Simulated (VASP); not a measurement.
Input of a VASP 6.6.1 run:

Contents of INCAR:

```
SYSTEM = SmHg2Pt2
ALGO = Normal
EDIFF = 1E-6
ENCUT = 600
GGA = PE
GGA_COMPAT = .FALSE.
ISIF = 2
ISMEAR = -1
LASPH = .TRUE.
LCHARG = .TRUE.
LELF = .TRUE.
LMAXMIX = 6
LREAL = .FALSE.
LVHAR = .TRUE.
LWAVE = .FALSE.
NBANDS = 38
NELM = 200
PREC = Accurate
SIGMA = 0.1
```

The input KPOINTS:

```
Automatic mesh
0
Gamma
  4 4 4
  0 0.5 0
```

File POSCAR:

```
SmHg2Pt2
1.0
   -0.0190700000      4.4982910000      0.0136390000
    4.5264920000     -0.0190700000      0.0221450000
    2.2281860000      2.2238900000     -5.1597160000
Hg Sm Pt
2 1 2
Direct
    0.3790520000      0.3815930000      0.2529730000
    0.6046190000      0.6125060000      0.7612420000
    0.9945630000      0.0001140000      0.0026300000
    0.7515980000      0.2524010000      0.4966340000
    0.2493360000      0.7564600000      0.5042770000
```

Potentials or basis: VASP PAW PBE potentials, release 64 (Hg, Sm, Pt).

Command:

```bash
$ cat potpaw_PBE.64/Hg/POTCAR potpaw_PBE.64/Sm/POTCAR potpaw_PBE.64/Pt/POTCAR > POTCAR
$ mpirun -np 1 vasp_std > vasp.out
```

Q: Predict the pressure.

A: 13.2 GPa.

Q: Predict the largest force.

A: 1.071 eV/Å.

Stress tensor (GPa, compression positive):
```
10.68 -0.39 -1.25
-0.39 13.62 -2.98
-1.25 -2.98 15.41
```

Caveat: the k points lie up to 0.38 Å⁻¹ apart; spin-orbit coupling is left out, which moves the levels of the heavy elements; semilocal functionals describe open f shells poorly, which spoils levels, moments and volumes; forces of over 1 eV/Å act on the atoms, so gaps and moduli don't describe the material at rest. Spin polarisation is off, so any magnetic state and its effect on volume and gap are missing.

The PBE single point behind this (5 atoms in its input) took 4.3 min (wall time) on one MPI rank of Intel Xeon (Emerald Rapids). The host was shared with other jobs, which can slow a run.
